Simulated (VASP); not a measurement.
Runs of VASP 6.6.1 on ZrGa3. The structure is that of space group I4/mmm (No. 139), or close to it. The cells are those of the table. 

```tsv
task	cell	gap on the mesh (eV)	pressure (GPa)
single point	a = 5.153 Å, angles 134.7, 134.7, 66.0°, 4 atoms	none	-4.1
electric field gradients	a = 5.292 Å, angles 135.0, 135.0, 65.5°, 4 atoms	none	-9.8
electric field gradients	a = 5.258 Å, angles 135.0, 135.0, 65.5°, 4 atoms	none	-8.4
single point	a = 5.258 Å, angles 135.0, 135.0, 65.5°, 4 atoms	none	-8.4
single point	a = 5.172 Å, angles 135.0, 135.0, 65.5°, 4 atoms	none	-4.1
electric field gradients	a = 5.224 Å, angles 135.0, 135.0, 65.5°, 4 atoms	none	(a)
single point	a = 5.207 Å, angles 135.0, 135.0, 65.5°, 4 atoms	none	-6.0
electric field gradients	a = 5.153 Å, angles 134.7, 134.7, 66.0°, 4 atoms	none	-4.1
```

Alike in all rows: level LDA; potentials or basis VASP PAW LDA potentials, release 64 (Zr_sv, Ga_d); no spin polarisation; k mesh 12 × 12 × 12; cutoff (eV) 520; smearing fermi-dirac 0.03 eV.

Q: Fill in the values left out.

A: (a) -6.9.

Caveats: the stress differs along the axes, from -8 to 3 GPa (at least some runs); the stress differs along the axes, from -11 to -3 GPa (at least some runs); the stress differs along the axes, from -13 to -4 GPa (at least some runs); the stress differs along the axes, from -7 to 2 GPa (at least some runs); the stress differs along the axes, from -10 to -1 GPa (at least some runs); the stress differs along the axes, from -9 to 0 GPa (at least some runs).

A k mesh can miss the band edges, and the runs leave out spin-orbit coupling on Ga, Zr.

A gap of «none» marks levels without a gap at the run's occupations.

Timing: 8 timed runs behind this (inputs of 4 atoms) needed 6.6 to 11 min of wall time each (median 7.4 min), on one MPI rank of various Intel Xeon processors. Launch command: `mpirun -np 1 vasp_std > vasp.out`. The hosts were shared with other jobs, which can slow a run.
